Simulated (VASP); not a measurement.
A run of VASP 6.6.1 is set up as follows.

Contents of INCAR:

```
PREC     = Accurate       # precision mode
ENCUT    = 600            # plane-wave cutoff, eV
EDIFF    = 1E-6           # SCF threshold, eV
ISMEAR   = 0              # smearing method
SIGMA    = 0.15           # smearing width, eV
LREAL    = False          # projectors in reciprocal space
LASPH    = True           # aspherical terms in the spheres
NELM     = 200            # most SCF steps
ALGO     = Normal         # electronic algorithm
ISIF     = 2              # what is computed and relaxed
LWAVE    = False          # write WAVECAR
LCHARG   = False          # write CHGCAR
ISPIN    = 2              # spin polarisation
MAGMOM   = 0 1 0 0        # initial moments
LORBIT   = 11             # projections on sites
LMAXMIX  = 6              # l up to which the mixer works
GGA      = PE             # functional
NBANDS   = 28             # bands
GGA_COMPAT= False
```

KPOINTS

```
regular mesh
0
Gamma
  4 4 3
```

The input POSCAR:

```
HoMoN2
1.0
    3.7396647261      0.0000000000      0.0000000000
   -1.8698323630      3.2386446544      0.0000000000
    0.0000000000      0.0000000000      4.5947856130
Ho Mo N
1 1 2
Direct
    0.6666666667      0.3333333333      0.3720851592
    0.0000000000      0.0000000000      0.8732089714
    0.0000000000      0.0000000000      0.3690148876
    0.6666666667      0.3333333333      0.8717560218
```

Potentials or basis: VASP PAW PBE potentials, release 64 (Ho_3, Mo_sv, N), 4f in core.

Launch:

```bash
$ cat potpaw_PBE.64/Ho_3/POTCAR potpaw_PBE.64/Mo_sv/POTCAR potpaw_PBE.64/N/POTCAR > POTCAR
$ mpirun -np 1 vasp_std > vasp.out
```

Task: Predict the net moment.

Result: 0.76 μB per cell.

Task: Estimate the largest force.

Result: 0.041 eV/Å.

Task: Predict the pressure.

Result: 1.4 GPa.

Stress tensor (GPa, compression positive):
```
2.09 0.00 0.00
0.00 2.09 0.00
0.00 0.00 0.12
```

Caveat: the k points lie up to 0.49 Å⁻¹ apart; the magnetic or orbital state may not be the lowest.

Timing: the PBE single point behind this (4 atoms in its input) took 26 s (wall time) on one MPI rank of Intel Xeon 6975P-C (Granite Rapids). The host was shared with other jobs, which can slow a run.
